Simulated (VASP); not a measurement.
Crystal: ZrAg4Se3.

```xyz
8
Lattice="4.1849 0.0000 0.0000 0.0000 4.1849 0.0000 0.0000 0.0000 10.5862" Properties=species:S:1:pos:R:3 pbc="T T T"
Zr    0.0000    0.0000    5.2931
Ag    0.0000    2.0925    1.6395
Ag    2.0925    0.0000    1.6395
Ag    0.0000    2.0925    8.9467
Ag    2.0925    0.0000    8.9467
Se    2.0925    2.0925    3.0036
Se    2.0925    2.0925    7.5826
Se    0.0000    0.0000    0.0000
```

The cell was generated, and may not be a known phase.

- Program: VASP 6.6.1
- Task: relaxation of cell and atoms
- Functional: PBE
- Potentials or basis: VASP PAW PBE potentials, release 64 (Zr_sv, Ag, Se)
- Cutoff: 500 eV
- k mesh: 3 × 3 × 1
- Occupations: gaussian, width 0.15 eV
- Spin: no spin polarisation

At the start: pressure 7.3 GPa; volume 23.18 Å³/atom.

**Question.** Where does the relaxation end?

**Answer.** Over 17 steps the energy falls by 586.4 meV/atom and the volume is 20.86 Å³/atom (-10.0 %); space group P4/mmm (No. 123, to 0.1 Å) before and after.

Step by step:
```csv
step,energy change (eV),largest force (eV/Å),pressure (GPa),volume (Å³)
1,0.0000,4.1392,7.27,185.40
2,-1.0982,1.5003,-5.01,215.03
3,-1.1316,1.8156,-3.68,209.67
4,-1.8281,1.8355,-3.38,199.91
5,-3.2322,1.1066,1.38,172.41
6,-3.8021,0.9601,0.69,170.45
7,-3.9278,1.8281,1.00,168.90
8,-4.4658,1.1590,-0.30,169.98
9,-4.5911,0.7277,-0.34,170.31
10,-4.5919,0.7621,-0.37,170.30
11,-4.6421,0.4045,-0.14,169.03
12,-4.6675,0.2136,0.42,167.10
13,-4.6678,0.2163,0.35,167.28
14,-4.6796,0.1590,-0.28,168.32
15,-4.6817,0.1219,-0.67,169.00
16,-4.6896,0.0804,-0.18,167.75
17,-4.6911,0.0507,0.16,166.92
```

Final structure:
```
Zr Ag Se
1.0
     3.84583    0.00000    0.00000
     0.00000    3.84583    0.00000
     0.00000    0.00000   11.28541
Zr Ag Se
1 4 3
Direct
  0.00000 0.00000 0.50000
  0.00000 0.50000 0.18126
  0.50000 0.00000 0.18126
  0.00000 0.50000 0.81874
  0.50000 0.00000 0.81874
  0.50000 0.50000 0.37347
  0.50000 0.50000 0.62653
  0.00000 0.00000 0.00000
```

Caveat: the k points lie up to 0.56 Å⁻¹ apart in the final cell; the relaxation stopped at a loose force limit of 0.08 eV/Å, so its end isn't a converged minimum.

The PBE cell relaxation behind this (8 atoms in its input) needed 11 min of wall time on one MPI rank of Intel Xeon 8481C. Launch command: `mpirun -np 1 vasp_std > vasp.out`. The host was shared, so the time is rough.
